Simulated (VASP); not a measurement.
A run of VASP 6.6.1:

File INCAR:

```
SYSTEM = Li2O
ALGO = Normal ; EDIFF = 1E-6
ENCUT = 750 ; GGA = CA
GGA_COMPAT = .FALSE. ; ISIF = 2
ISMEAR = 0 ; LASPH = .TRUE.
LCHARG = .FALSE. ; LREAL = .FALSE.
LWAVE = .FALSE. ; NBANDS = 13
NELM = 120 ; PREC = Accurate
SIGMA = 0.05
```

The input KPOINTS:

```
k-points
0
G
  10 10 10
  0 0 0
```

POSCAR

```
Li2O
1.0
    0.0000000000      2.2467441969      2.2467441969
    2.2467441969      0.0000000000      2.2467441969
    2.2467441969      2.2467441969      0.0000000000
Li O
2 1
Direct
    0.2135472520      0.2656226063      0.2343773937
    0.7135472520      0.7656226063      0.7343773937
    0.0316247354     -0.0135534580      0.0135534580
```

Potentials or basis: VASP PAW LDA potentials, release 64 (Li_sv, O).

Run with:

```console
$ cat potpaw_LDA.64/Li_sv/POTCAR potpaw_LDA.64/O/POTCAR > POTCAR
$ mpirun -np 1 vasp_std > vasp.out
```

Hardware: 1 thread of AMD EPYC 9R45 96-Core Processor (Zen 5), on a shared host.

Task: Estimate the wall time of this run.

Result: It took 57 s on 1 thread of AMD EPYC 9R45 96-Core Processor (Zen 5), on a shared host, peak memory 0.2 GiB. Counts: scf iterations 12, k points 282.
